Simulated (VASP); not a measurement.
# PaMnGe (P-6m2) in VASP: a series of runs

Runs on PaMnGe. Level: PBEsol. Tasks: relaxation of shape and atoms at fixed volume, single point.

Everything below comes from runs of VASP 6.6.1. Logs are shortened: lines on timing, memory, paths and dates and some standing lists are left out, and cuts for length are marked.

### Step 1. The cell of the first run

Symmetry: P-6m2, No. 187, hexagonal system. The conventional cell has a = 4.308 Å, b = 4.308 Å, c = 3.597 Å, α = 90.00°, β = 90.00°, γ = 120.00°. Within 4.0 Å of Pa (site symmetry -6m2) lie 6 Mn at 3.07 Å and 6 Ge at 3.07 Å and 2 Pa at 3.60 Å. Within 3.3 Å of Mn (site symmetry -6m2) lie 3 Ge at 2.49 Å and 6 Pa at 3.07 Å. Ge (site symmetry -6m2) has 3 Mn at 2.49 Å and 6 Pa at 3.07 Å within 3.3 Å.

### Step 2. Relaxation of shape and atoms at fixed volume, PBEsol, collinear spin, ferrimagnetic start (19.27 Å³/atom)

The input, INCAR:

```
  PREC = Accurate
  ENCUT = 500
  EDIFF = 1E-7
  ISMEAR = 0
  SIGMA = 0.05
  LREAL = False
  LASPH = True
  NELM = 200
  ALGO = Normal
  ISIF = 4
  LWAVE = False
  LCHARG = False
  ISPIN = 2
  MAGMOM = -0.61 2.8 0
  LORBIT = 11
  LMAXMIX = 6
  GGA = PS
  IBRION = 2
  NSW = 60
  EDIFFG = -0.04
  GGA_COMPAT = False
  NELMIN = 4
```

The input, KPOINTS:

```
regular mesh
0
Gamma
  6 6 4
```

The input, POSCAR:

```
PaMnGe
1.0
    4.3079682540      0.0000000000      0.0000000000
   -2.1539841270      3.7308099467      0.0000000000
    0.0000000000      0.0000000000      3.5972089139
Pa Mn Ge
1 1 1
Direct
    0.0000000000      0.0000000000      0.0000000000
    0.6666666667      0.3333333333      0.5000000000
    0.3333333333      0.6666666667      0.5000000000
```

Potentials or basis: VASP PAW PBE potentials, release 64 (Pa, Mn_pv, Ge_d).

Started as:

```sh
cat potpaw_PBE.64/Pa/POTCAR potpaw_PBE.64/Mn_pv/POTCAR potpaw_PBE.64/Ge_d/POTCAR > POTCAR
mpirun -np 1 vasp_std > vasp.out
```

OUTCAR:

```text
PREC = Accurate
   ENCUT = 500
   EDIFF = 1E-7
   ISMEAR = 0
   LREAL = False
   LASPH = True
   NELM = 200
   ISIF = 4
   ISPIN = 2
   LORBIT = 11
   GGA = PS
   IBRION = 2
   NSW = 60
   EDIFFG = -0.04
   NELMIN = 4

 ion  position               nearest neighbor table
   1  0.000  0.000  0.000-   2 3.07   3 3.07   2 3.07   3 3.07   2 3.07   2 3.07   3 3.07   3 3.07
                             2 3.07   2 3.07   3 3.07   3 3.07
   2  0.667  0.333  0.500-   3 2.49   3 2.49   3 2.49   1 3.07   1 3.07   1 3.07   1 3.07   1 3.07
                             1 3.07
   3  0.333  0.667  0.500-   2 2.49   2 2.49   2 2.49   1 3.07   1 3.07   1 3.07   1 3.07   1 3.07
                             1 3.07

  LATTYP: Found a hexagonal cell.
 ALAT       =     4.3079682540
 C/A-ratio  =     0.8350128650

  Lattice vectors:

 A1 = (   4.3079682540,   0.0000000000,   0.0000000000)
 A2 = (  -2.1539841270,   3.7308099467,   0.0000000000)
 A3 = (   0.0000000000,   0.0000000000,   3.5972089139)

Analysis of symmetry for initial positions (statically):
=====================================================================
 Subroutine PRICEL returns:
 Original cell was already a primitive cell.

 Routine SETGRP: Setting up the symmetry group for a
 hexagonal supercell.

 Subroutine GETGRP returns: Found 12 space group operations
 (whereof 12 operations were pure point group operations)
 out of a pool of 24 trial point group operations.

The static configuration has the point symmetry D_3h.

Analysis of symmetry for dynamics (positions and initial velocities):
=====================================================================
 Subroutine PRICEL returns:
 Original cell was already a primitive cell.

 Routine SETGRP: Setting up the symmetry group for a
 hexagonal supercell.

 Subroutine GETGRP returns: Found 12 space group operations
 (whereof 12 operations were pure point group operations)
 out of a pool of 24 trial point group operations.

The dynamic configuration has the point symmetry D_3h.

Analysis of structural, dynamic, and magnetic symmetry:
=====================================================================
 Subroutine PRICEL returns:
 Original cell was already a primitive cell.

 Routine SETGRP: Setting up the symmetry group for a
 hexagonal supercell.

 Subroutine GETGRP returns: Found 12 space group operations
 (whereof 12 operations were pure point group operations)
 out of a pool of 24 trial point group operations.

The overall configuration has the point symmetry D_3h.

 Subroutine INISYM returns: Found 12 space group operations
 (whereof 12 operations are pure point group operations),
 and found     1 'primitive' translations

----------------------------------------------------------------------------------------

                                     Primitive cell

  volume of cell :      57.8151

  direct lattice vectors                    reciprocal lattice vectors
     4.307968254  0.000000000  0.000000000     0.232127987  0.134019156  0.000000000
    -2.153984127  3.730809947  0.000000000     0.000000000  0.268038312  0.000000000
     0.000000000  0.000000000  3.597208914     0.000000000  0.000000000  0.277993306

  length of vectors
     4.307968254  4.307968254  3.597208914     0.268038312  0.268038312  0.277993306

  position of ions in fractional coordinates (direct lattice)
     0.000000000  0.000000000  0.000000000
     0.666666667  0.333333333  0.500000000
     0.333333333  0.666666667  0.500000000

  ion indices of the primitive-cell ions
   primitive index   ion index
                 1           1
                 2           2
                 3           3

----------------------------------------------------------------------------------------

 KPOINTS: regular mesh

Automatic generation of k-mesh.
 Grid dimensions read from file:
 generate k-points for:    6    6    4

 Generating k-lattice:

  Cartesian coordinates                     Fractional coordinates (reciprocal lattice)
     0.038687998  0.022336526  0.000000000     0.166666667 -0.000000000  0.000000000
     0.000000000  0.044673052  0.000000000     0.000000000  0.166666667  0.000000000
     0.000000000  0.000000000  0.069498327     0.000000000  0.000000000  0.250000000

  Length of vectors
     0.044673052  0.044673052  0.069498327

  Shift w.r.t. Gamma in fractional coordinates (k-lattice)
     0.000000000  0.000000000  0.000000000

 Subroutine IBZKPT returns following result:
 ===========================================

 Found     21 irreducible k-points:

 Following reciprocal coordinates:
            Coordinates               Weight
  0.000000  0.000000  0.000000      1.000000
  0.166667 -0.000000  0.000000      6.000000
  0.333333 -0.000000  0.000000      6.000000
  0.500000  0.000000  0.000000      3.000000
  0.166667  0.166667  0.000000      6.000000
  0.333333  0.166667  0.000000     12.000000
[... 13 lines left out ...]
  0.333333  0.166667  0.500000     12.000000
[... 62 lines left out ...]

 number of electron      39.9999998 magnetization      -0.0006618

 Free energy of the ion-electron system (eV)
  ---------------------------------------------------
  ext. energy  EPLUGINS =         0.00000000
  ---------------------------------------------------
  free energy    TOTEN  =       -25.50010570 eV

  energy without entropy =      -25.49117589  energy(sigma->0) =      -25.49564080

------------------------ aborting loop because EDIFF is reached ----------------------------------------

  FORCE on cell =-STRESS in cart. coord.  units (eV):
  Direction    XX          YY          ZZ          XY          YZ          ZX
  --------------------------------------------------------------------------------------
  -------------------------------------------------------------------------------------
  Total       -4.0112036     -4.0112036     -4.9505531     -0.0000000      0.0000000      0.0000000
  in kB     -111.1588390   -111.1588390   -137.1901804     -0.0000000      0.0000000      0.0000000
  external PRESSURE =    -119.8359528 kB  Pullay stress =       0.0000000 kB

 VOLUME and BASIS-vectors are now :
 -----------------------------------------------------------------------------
  energy-cutoff  :      500.00
  volume of cell :       57.82
      direct lattice vectors                 reciprocal lattice vectors
     4.307968254  0.000000000  0.000000000     0.232127987  0.134019156  0.000000000
    -2.153984127  3.730809947  0.000000000     0.000000000  0.268038312  0.000000000
     0.000000000  0.000000000  3.597208914     0.000000000  0.000000000  0.277993306
[... 40 lines left out ...]
 POSITION                                       TOTAL-FORCE (eV/Angst)
 -----------------------------------------------------------------------------------
      4.32977      0.00000     -0.00000        -0.000000     -0.000000      0.000000
      2.16488      1.24990      1.78054        -0.000000      0.000000     -0.000000
     -0.00000      2.49979      1.78054         0.000000     -0.000000      0.000000
 -----------------------------------------------------------------------------------
    total drift:                                0.000000     -0.000000     -0.000000

  FREE ENERGIE OF THE ION-ELECTRON SYSTEM (eV)
  ---------------------------------------------------
  free  energy   TOTEN  =       -25.5075703321 eV

  energy  without entropy=      -25.5008910336  energy(sigma->0) =      -25.50423068

--------------------------------------- Ionic step        3  -------------------------------------------

 number of electron      39.9999996 magnetization       0.0005154

 Free energy of the ion-electron system (eV)
  ---------------------------------------------------
  ext. energy  EPLUGINS =         0.00000000
  ---------------------------------------------------
  free energy    TOTEN  =       -25.51018405 eV

  energy without entropy =      -25.50541792  energy(sigma->0) =      -25.50780098

 E-fermi :   9.2062     XC(G=0): -12.0560

 val. band max:        9.1925852956   @ k =   0.1667  -0.0000   0.0000
 cond. band min:       9.2729689203   @ k =   0.3333   0.1667   0.5000
 fundamental gap:      0.0803836248
 Fermi energy:         9.2061500828

 spin component 1

 k-point     1 :       0.0000    0.0000    0.0000
  band No.  band energies     occupation
      1     -38.2144      1.00000
      2     -37.9484      1.00000
      3     -37.9484      1.00000
      4     -32.6669      1.00000
      5     -14.6060      1.00000
      6     -14.5679      1.00000
[... 17 lines left out ...]
     24      10.6490      0.00000
     25      10.6490      0.00000
[... 536 lines left out ...]
      2     -37.9483      1.00000
      3     -37.9482      1.00000
      4     -32.5899      1.00000
      5     -14.5861      1.00000
      6     -14.5812      1.00000
[... 17 lines left out ...]
     24      10.2653      0.00000
     25      10.3042      0.00000
 Fermi energy:         9.2061500828

 spin component 2

 k-point     1 :       0.0000    0.0000    0.0000
  band No.  band energies     occupation
      1     -38.2130      1.00000
      2     -37.9470      1.00000
      3     -37.9470      1.00000
      4     -32.6671      1.00000
      5     -14.6060      1.00000
      6     -14.5679      1.00000
[... 17 lines left out ...]
     24      10.6492      0.00000
     25      10.6492      0.00000
[... 580 lines left out ...]
 POSITION                                       TOTAL-FORCE (eV/Angst)
 -----------------------------------------------------------------------------------
     -0.00000      0.00000     -0.00000         0.000000     -0.000000     -0.000000
      2.17570      1.25614      1.76288        -0.000000      0.000000     -0.000000
     -0.00000      2.51228      1.76288         0.000000     -0.000000      0.000000
 -----------------------------------------------------------------------------------
    total drift:                               -0.000001      0.000001     -0.000000

  FREE ENERGIE OF THE ION-ELECTRON SYSTEM (eV)
  ---------------------------------------------------
  free  energy   TOTEN  =       -25.5101840496 eV

  energy  without entropy=      -25.5054179187  energy(sigma->0) =      -25.50780098

 reached required accuracy - stopping structural energy minimisation

 total charge

# of ion       s       p       d       f       tot
--------------------------------------------------
    1        2.174   5.907   1.277   1.257  10.614
    2        0.345   6.251   5.155   0.000  11.750
    3        1.131   1.285  10.049   0.000  12.465
--------------------------------------------------
tot          3.650  13.443  16.480   1.257  34.830

 magnetization (x)

# of ion       s       p       d       f       tot
--------------------------------------------------
    1       -0.000  -0.000  -0.000  -0.000  -0.001
    2        0.000  -0.000   0.001   0.000   0.001
    3       -0.000  -0.000  -0.000   0.000  -0.000
--------------------------------------------------
tot         -0.000  -0.000   0.001  -0.000   0.001
```

Wall time 6.2 min (1 thread of Intel Xeon 8259CL, shared host); peak memory 0.25 GiB.

What came out:

| Property | Result |
| --- | --- |
| Free energy | -25.5102 eV |
| Energy gained by relaxing | 3.4 meV/atom |
| Ionic steps | 3 |
| Pressure after relaxing | -12.8 GPa |
| Band gap on the k mesh | zero (filled and empty bands overlap) |
| Net moment | 0.00 μB per cell |
| Valence electrons inside the program's atomic spheres | Pa 10.61; Mn 11.75; Ge 12.46 |

The path:
```csv
step,energy change (eV),largest force (eV/Å),pressure (GPa),volume (Å³)
1,0.0000,0.0000,-11.98,57.82
2,-0.0075,0.0000,-12.39,57.82
3,-0.0101,0.0000,-12.77,57.82
```

Final structure:
```xyz
3
Lattice="4.3514 0.0000 0.0000 -2.1757 3.7684 0.0000 0.0000 0.0000 3.5258" Properties=species:S:1:pos:R:3 pbc="T T T"
Pa    0.0000    0.0000    0.0000
Mn    2.1757    1.2561    1.7629
Ge    0.0000    2.5123    1.7629
```

Levels at points of the mesh, in eV from the Fermi level:
Spin up:
```csv
k point,band 16,band 17,band 18,band 19,band 20,band 21,band 22,band 23,band 24,band 25
"(0.00, 0.00, 0.00)",-2.45,-0.75,-0.64,-0.64,-0.06,-0.06,0.59,1.44,1.44,1.44
"(0.50, 0.00, 0.00)",-1.69,-1.08,-1.02,-0.65,-0.14,0.83,1.01,1.17,1.24,1.51
"(0.00, 0.00, 0.50)",-3.03,-1.50,-1.50,0.12,0.12,0.13,0.39,1.29,1.47,1.68
"(0.50, 0.00, 0.50)",-2.59,-0.73,-0.70,-0.17,-0.12,0.19,0.41,1.02,1.23,1.35
```
Spin down:
```
           k point  band 16  band 17  band 18  band 19  band 20  band 21  band 22  band 23  band 24  band 25
(0.00, 0.00, 0.00)    -2.45    -0.75    -0.64    -0.64    -0.06    -0.06     0.59     1.44     1.44     1.44
(0.50, 0.00, 0.00)    -1.69    -1.08    -1.02    -0.64    -0.14     0.83     1.01     1.17     1.24     1.51
(0.00, 0.00, 0.50)    -3.03    -1.50    -1.50     0.12     0.12     0.13     0.39     1.29     1.47     1.68
(0.50, 0.00, 0.50)    -2.59    -0.73    -0.70    -0.17    -0.11     0.19     0.41     1.02     1.23     1.35
```

Caveat: the k points lie up to 0.45 Å⁻¹ apart in the final cell; the moments typed at the start vanished in this run; the PAW data sets were made with another functional, which shifts forces and pressure a little; spin-orbit coupling is left out, which moves the levels of the heavy elements.

### Step 3. Relaxation of shape and atoms at fixed volume, PBEsol, collinear spin, ferrimagnetic start

This run uses another cell than the first one, of 20.29 Å³/atom.

The input, INCAR:

```
  ALGO = Normal
  EDIFF = 1E-7
  EDIFFG = -0.04
  ENCUT = 500
  GGA = PS
  GGA_COMPAT = F
  IBRION = 2
  ISIF = 4
  ISMEAR = 0
  ISPIN = 2
  LASPH = T
  LCHARG = F
  LMAXMIX = 6
  LORBIT = 11
  LREAL = F
  LWAVE = F
  MAGMOM = -0.28 2.26 0
  NELM = 200
  NELMIN = 4
  NSW = 60
  PREC = Accurate
  SIGMA = 0.05
```

The input, KPOINTS:

```
k-points
0
Gamma
  6 6 4
```

The input, POSCAR:

```
PaMnGe
1.0
    4.0258991681      0.0000000000      0.0000000000
   -2.0129495840      3.4865309526      0.0000000000
    0.0000000000      0.0000000000      4.3357202948
Pa Mn Ge
1 1 1
Direct
    0.0000000000      0.0000000000      0.0000000000
    0.6666666667      0.3333333333      0.5000000000
    0.3333333333      0.6666666667      0.5000000000
```

Potentials or basis: VASP PAW PBE potentials, release 64 (Pa, Mn_pv, Ge_d).

Started as:

```sh
cat potpaw_PBE.64/Pa/POTCAR potpaw_PBE.64/Mn_pv/POTCAR potpaw_PBE.64/Ge_d/POTCAR > POTCAR
mpirun -np 1 vasp_std > vasp.out
```

Run time: 12 min. Hardware: 1 thread of Intel Xeon 8259CL, shared host; peak memory 0.25 GiB.

Results (log left out):

* Free energy: -25.4919 eV
* Energy gained by relaxing: 156.5 meV/atom
* Ionic steps: 7
* Pressure after relaxing: -11.9 GPa
* Net moment: 1.94 μB per cell
* Site moments: Pa -0.61; Mn +2.60; Ge -0.03 μB
* Valence electrons inside the program's atomic spheres: Pa 10.52; Mn 11.66; Ge 12.44

Stress tensor (GPa, compression positive):
```
-11.97   0.00   0.00
  0.00 -11.97   0.00
  0.00   0.00 -11.71
```

Step by step:
| step | energy change (eV) | largest force (eV/Å) | pressure (GPa) | volume (Å³) |
| --- | --- | --- | --- | --- |
| 1 | 0.0000 | 0.0000 | -7.20 | 60.86 |
| 2 | -0.3467 | 0.0000 | -9.47 | 60.86 |
| 3 | -0.4339 | 0.0000 | -10.88 | 60.86 |
| 4 | -0.4318 | 0.0000 | -12.34 | 60.86 |
| 5 | -0.4641 | 0.0000 | -11.71 | 60.86 |
| 6 | -0.4674 | 0.0000 | -11.91 | 60.86 |
| 7 | -0.4694 | 0.0000 | -11.88 | 60.86 |

Final structure:
```
CELL_PARAMETERS angstrom
4.38600 0.00000 0.00000
-2.19300 3.79839 0.00000
0.00000 0.00000 3.65300
ATOMIC_POSITIONS crystal
Pa 0.00000 0.00000 0.00000
Mn 0.66667 0.33333 0.50000
Ge 0.33333 0.66667 0.50000
```

Levels at points of the mesh, in eV from the Fermi level:
Spin up:
```
           k point  band 18  band 19  band 20  band 21  band 22  band 23  band 24  band 25
(0.00, 0.00, 0.00)    -1.79    -0.75    -0.57    -0.57     0.39     1.09     1.10     1.10
(0.50, 0.00, 0.00)    -1.95    -1.85    -0.66     0.27     0.61     1.05     1.08     1.24
(0.00, 0.00, 0.50)    -2.30    -1.05    -0.01    -0.01     0.36     1.05     1.46     1.58
(0.50, 0.00, 0.50)    -1.80    -1.42    -0.90    -0.87     0.01     0.95     1.13     1.21
```
Spin down:
```tsv
k point	band 15	band 16	band 17	band 18	band 19	band 20	band 21	band 22	band 23	band 24
(0.00, 0.00, 0.00)	-2.66	-2.13	-0.74	-0.07	-0.07	0.02	0.02	0.25	1.11	1.56
(0.50, 0.00, 0.00)	-2.04	-1.54	-0.90	-0.49	-0.05	0.02	0.87	0.88	1.04	1.14
(0.00, 0.00, 0.50)	-2.79	-2.79	-0.93	-0.93	0.01	0.01	0.25	0.34	1.13	1.26
(0.50, 0.00, 0.50)	-2.92	-2.62	-0.19	-0.05	-0.05	0.16	0.59	0.60	1.10	1.21
```

Caveat: the k points lie up to 0.43 Å⁻¹ apart in the final cell; a cell axis changed by over 15 % at a fixed basis, so the end point is rough; the PAW data sets were made with another functional, which shifts forces and pressure a little; spin-orbit coupling is left out, which moves the levels of the heavy elements.

### Step 4. Single point, PBEsol, collinear spin, ferrimagnetic start (17.75 Å³/atom)

This run uses another cell than the first one, of 17.75 Å³/atom.

The input, INCAR:

```
  PREC = Accurate
  ENCUT = 500
  EDIFF = 1E-6
  ISMEAR = 0
  SIGMA = 0.05
  LREAL = False
  LASPH = True
  NELM = 200
  ALGO = Normal
  ISIF = 2
  LWAVE = False
  LCHARG = False
  ISPIN = 2
  MAGMOM = -0.33 2 0
  LORBIT = 11
  LMAXMIX = 6
  GGA = PS
  NBANDS = 31
  GGA_COMPAT = False
```

The input, KPOINTS:

```
Automatic mesh
0
Gamma
  8 8 10
```

The input, POSCAR:

```
PaMnGe
1.0
    4.2571614381      0.0000000000      0.0000000000
   -2.1285807191      3.6868099534      0.0000000000
    0.0000000000      0.0000000000      3.3931187809
Pa Mn Ge
1 1 1
Direct
    0.0000000000      0.0000000000      0.0000000000
    0.6666666667      0.3333333333      0.5000000000
    0.3333333333      0.6666666667      0.5000000000
```

Started as:

```sh
cat potpaw_PBE.64/Pa/POTCAR potpaw_PBE.64/Mn_pv/POTCAR potpaw_PBE.64/Ge_d/POTCAR > POTCAR
mpirun -np 1 vasp_std > vasp.out
```

Wall time 12 min (1 thread of Intel Xeon 8259CL, shared host); peak memory 0.33 GiB.

It converged, with:

```yaml
Free_energy: -25.7883 eV
Pressure: 0.0 GPa
Net_moment: 1.48 μB per cell
Site_moments: Pa -0.34; Mn +1.85; Ge -0.02 μB
Valence_electrons_inside_the_program's_atomic_spheres: Pa 10.81; Mn 11.84; Ge 12.58
```

Levels at points of the mesh, in eV from the Fermi level:
Spin up:
```
           k point  band 17  band 18  band 19  band 20  band 21  band 22  band 23  band 24  band 25  band 26
(0.00, 0.00, 0.00)    -1.42    -1.42    -0.90    -0.51    -0.51     0.82     1.35     1.35     1.43     1.75
(0.50, 0.00, 0.00)    -1.77    -1.64    -1.45    -0.42     0.46     1.05     1.28     1.33     1.40     1.75
(0.00, 0.00, 0.50)    -2.24    -2.24    -0.43    -0.02    -0.02     0.45     1.37     1.79     1.95     1.95
(0.50, 0.00, 0.50)    -1.68    -1.48    -0.89    -0.69    -0.17     0.25     1.17     1.42     1.49     1.69
```
Spin down:
```csv
k point,band 15,band 16,band 17,band 18,band 19,band 20,band 21,band 22,band 23,band 24
"(0.00, 0.00, 0.00)",-3.08,-2.55,-0.80,-0.15,-0.15,0.02,0.02,0.76,1.58,1.78
"(0.50, 0.00, 0.00)",-2.26,-1.72,-0.78,-0.75,-0.08,-0.04,1.04,1.24,1.35,1.47
"(0.00, 0.00, 0.50)",-3.29,-3.29,-1.33,-1.33,0.03,0.03,0.43,0.60,1.62,1.86
"(0.50, 0.00, 0.50)",-2.95,-2.92,-0.48,-0.24,0.11,0.25,0.53,0.95,1.48,1.48
```

Caveat: the PAW data sets were made with another functional, which shifts forces and pressure a little; spin-orbit coupling is left out, which moves the levels of the heavy elements.

The gap in the log of VASP goes by the Fermi energy; the results here count the filled bands.